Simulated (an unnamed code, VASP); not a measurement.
# Two plane-wave programs on TiO2

```xyz
6
Lattice="4.6048 -0.0701 0.0758 0.0071 4.5744 0.0932 -0.0013 -0.0429 2.9454" Properties=species:S:1:pos:R:3 pbc="T T T"
Ti    0.1017   -0.0294    0.0031
Ti    2.3297    2.1832    1.5568
O     1.4062    1.2679    0.1102
O     0.9392    3.6093    1.5521
O     3.2358    3.1148    0.1031
O     3.6200    0.8487    1.5585
```

Alike in both runs: task relaxation of cell and atoms; functional PBE; k mesh 4 × 4 × 6; occupations gaussian, width 0.1 eV; no spin polarisation.

|  | VASP | unnamed code |
| --- | --- | --- |
| version | VASP 6.6.1 | unnamed code |
| potentials or method | VASP PAW PBE potentials, release 64 (Ti_sv, O) | scalar-relativistic, plane waves, PAW |
| plane-wave cutoff (eV) | 600 | 420 |
| valence electrons in the cell | 48 | 48 |

```csv
,VASP,unnamed code,unnamed code less VASP
"gap on the k mesh at the Fermi level, each at its own relaxed structure (eV)",1.87,1.94,+0.073
relaxed volume (Å³/atom),10.70,10.69,-0.013
relaxed length of the cell vector where the two differ most in proportion (Å),4.650,4.642,-0.0083
```

Time and hardware:

|  | VASP | unnamed code |
| --- | --- | --- |
| wall time | not given | 29 s |
| run on | 1 core | 2 threads |
| processor | virtual AMD Turin | Arm Neoverse V1 |
| launch command | `mpirun -np 1 vasp_std > vasp.out` | `dft run input.yaml --threads 2 --pin off --max-ram 5120MiB --backend cpu --events-out ev --progress --plain --runs-dir out` |

Each run was timed once on a shared host, so it is rough. The unnamed code's time covers its whole relaxation, of 5 steps. The unnamed code was a development build. These times show the scale of the cost.
